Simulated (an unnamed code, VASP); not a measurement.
**Two plane-wave programs on PtF2**

File INCAR:

```
SYSTEM = PtF2
ALGO = Normal
EDIFF = 1E-6
ENCUT = 600
GGA = PE
GGA_COMPAT = .FALSE.
ISIF = 2
ISMEAR = 0
LASPH = .TRUE.
LCHARG = .FALSE.
LREAL = .FALSE.
LWAVE = .FALSE.
NBANDS = 33
NELM = 120
PREC = Accurate
SIGMA = 0.1
```

File KPOINTS:

```
k-points
0
G
  4 4 4
  0 0 0
```

File POSCAR:

```
PtF2
1.0
   -3.0394763600      3.0394763600      2.7084507400
    3.0394763600     -3.0394763600      2.7084507400
    3.0394763600      3.0394763600     -2.7084507400
Pt F
2 4
Direct
    0.7500000000      0.7500000000      0.0000000000
    0.2500000000      0.2500000000      0.0000000000
    0.6739740700      0.1739740700      0.8479481300
    0.3260259300      0.8260259300      0.1520518700
    0.8260259300      0.6739740700      0.5000000000
    0.1739740700      0.3260259300      0.5000000000
```

Input for the unnamed code:

```yaml
crystal:
  lattice:
    - [-3.03947636, 3.03947636, 2.70845074]
    - [3.03947636, -3.03947636, 2.70845074]
    - [3.03947636, 3.03947636, -2.70845074]
  atoms:
    - { symbol: Pt, position: [0.75, 0.75, 0.0] }
    - { symbol: Pt, position: [0.25, 0.25, 0.0] }
    - { symbol: F, position: [0.67397407, 0.17397407, 0.84794813] }
    - { symbol: F, position: [0.32602593, 0.82602593, 0.15205187] }
    - { symbol: F, position: [0.82602593, 0.67397407, 0.5] }
    - { symbol: F, position: [0.17397407, 0.32602593, 0.5] }
basis:
  ecutwfc: 420
kpoints:
  mp_grid: { grid: [4, 4, 4] }
hamiltonian:
  xc: pbe
scf:
  occupations: { method: gaussian, width: 0.1 }
  lower_state_search: "off"
output:
  forces: true
  stress: true
  eigenvalues: true
```

Change from the starting cell: species swapped into the Zr2Ir type (I4/mcm, No. 140).

Alike in both runs: task single point; functional PBE; k mesh 4 × 4 × 4; occupations gaussian, width 0.1 eV; no spin polarisation.

```csv
,VASP,unnamed code
version,VASP 6.6.1,unnamed code
potentials or method,"VASP PAW PBE potentials, release 64 (Pt, F)","scalar-relativistic, plane waves, PAW"
plane-wave cutoff (eV),600,420
valence electrons in the cell,48,64
```

The unnamed code gave:

```
gap on the k mesh at the Fermi level (eV)                     : none
pressure (GPa)                                                : -15.0
traceless stress, the component that is largest in VASP (GPa) : 0.52
rms of the force components (eV/Å)                            : 0.403
```

Q: Which values does VASP return?

A: gap on the k mesh at the Fermi level (eV): none; pressure (GPa): -15.3; traceless stress, the component that is largest in VASP (GPa): 0.68; rms of the force components (eV/Å): 0.405.

Atom by atom the forces differ by 0.002 eV/Å (rms over components). A gap of «none» marks a metal or a gap that the smearing closes. VASP's potentials hold 48 valence electrons a cell and the unnamed code's 64, so a difference there can come from the potentials and not from the codes.

The k mesh is coarse, so the values compare programs but aren't converged. Neither program's run includes spin-orbit coupling.

How long it took:

- unnamed code: 5.5 s of wall time on 1 thread of an Arm Neoverse N1, started by `dft run input.yaml --threads 1 --pin off --max-ram 2048MiB --backend cpu --events-out ev --progress --plain --runs-dir out`.

Each time is that of a single run on a host shared with other jobs, which can slow it. A time includes anything else that the run computed. The unnamed code was a development build. These times show the scale of the cost.
